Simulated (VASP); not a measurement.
A run of VASP 6.6.1:

POSCAR

```
LiB16N16
1.0
   -3.6241103800      3.6241103800     -3.6241103800
    3.6241103800      3.6241103800      3.6241103800
    3.6241103800     -3.6241103800     -3.6241103800
B N Li
16 16 1
Direct
   -0.0000742000     -0.0011494500     -0.0058182100
    0.0055547900      0.2515955400      0.7524853900
   -0.0004363900      0.4986759000      0.4939865800
   -0.0060558500      0.7457880200      0.2466688000
    0.2472215300     -0.0011470700      0.7468751900
    0.2524453800      0.2513838500      0.4991884800
    0.2457592900      0.4948705600      0.2466435100
    0.2207841300      0.7346921500     -0.0321452200
    0.4997733400      0.0137693000      0.5256089600
    0.4997411200      0.2484003500      0.2466668900
    0.4997360100      0.4948835000     -0.0073051900
    0.4997378400      0.7457842900      0.7409299400
    0.7787564700      0.0137500800      0.2470015300
    0.7522730100      0.2513755000     -0.0005927300
    0.7470444000      0.4986973300      0.7464929900
    0.7537315200      0.7488425000      0.5006274400
    0.0080338100      0.0009229700      0.2466653000
    0.0002587800      0.2485625700     -0.0025405100
   -0.0085738800      0.4926116000      0.7383534100
   -0.0007754000      0.7480568800      0.4969579400
    0.2473372500     -0.0036133400     -0.0057313200
    0.2505929800      0.2486128300      0.7472299000
    0.2494531900      0.4977672800      0.4958208600
    0.2347960700      0.7408598900      0.2464555800
    0.4997517300      0.0008928700      0.7549227000
    0.4997432900      0.2487897000      0.4990871900
    0.4997404800      0.5004223300      0.2466914400
    0.4996890500      0.7409083400     -0.0181722100
    0.7646869000      0.0058223200      0.5113516100
    0.7521602700      0.2488160300      0.2466824600
    0.7488844800      0.4977719000     -0.0036248700
    0.7500303400      0.7480697000      0.7461114100
    0.4997089200     -0.1282456200      0.2466496600
```

File INCAR.step1:

```
SYSTEM = LiB16N16
PREC     = Accurate       ! precision mode
ENCUT    = 650            ! plane-wave cutoff, eV
EDIFF    = 1E-5           ! SCF threshold, eV
ISMEAR   = -1             ! smearing method
SIGMA    = 0.01           ! smearing width, eV
LREAL    = Auto         
LASPH    = .TRUE.         ! aspherical terms in the spheres
NELM     = 120            ! most SCF steps
ALGO     = Normal         ! electronic algorithm
ISIF     = 2              ! what is computed and relaxed
LWAVE    = .TRUE.         ! write WAVECAR
GGA      = PE             ! functional
NELECT   = 130.0        
NBANDS   = 88             ! bands
GGA_COMPAT= .FALSE.
```

INCAR.step2

```
SYSTEM = LiB16N16
PREC     = Accurate       ! precision mode
ENCUT    = 650            ! plane-wave cutoff, eV
EDIFF    = 1E-6           ! SCF threshold, eV
ISMEAR   = -1             ! smearing method
SIGMA    = 0.01           ! smearing width, eV
LREAL    = Auto         
LASPH    = .TRUE.         ! aspherical terms in the spheres
NELM     = 120            ! most SCF steps
ALGO     = Normal         ! electronic algorithm
ISIF     = 2              ! what is computed and relaxed
LWAVE    = .FALSE.        ! write WAVECAR
LCHARG   = .TRUE.         ! write CHGCAR
GGA      = PE             ! functional
LHFCALC  = .TRUE.         ! exact exchange
AEXX     = 0.25           ! exact-exchange fraction
PRECFOCK = Fast         
LELF     = .TRUE.         ! ELF
LVHAR    = .TRUE.       
ISTART   = 1            
NELECT   = 130.0        
NBANDS   = 88             ! bands
GGA_COMPAT= .FALSE.
```

Contents of KPOINTS:

```
regular mesh
0
G
  1 1 1
  0 0 0
```

Potentials or basis: VASP PAW PBE potentials, release 64 (B, N, Li_sv).

Command:

```console
$ cat potpaw_PBE.64/B/POTCAR potpaw_PBE.64/N/POTCAR potpaw_PBE.64/Li_sv/POTCAR > POTCAR
$ cp INCAR.step1 INCAR
$ mpirun -np 1 vasp_gam > vasp.out
$ cp INCAR.step2 INCAR
$ mpirun -np 1 vasp_gam > vasp.out
```

Hardware: 1 thread of Intel(R) Xeon(R) Processor (Emerald Rapids) (shared host).

Q: Estimate the wall time of this run.

A: Run time: 3.5 min on 1 thread of Intel(R) Xeon(R) Processor (Emerald Rapids), on a shared host, peak memory 0.43 GiB. Counts: k points 1.
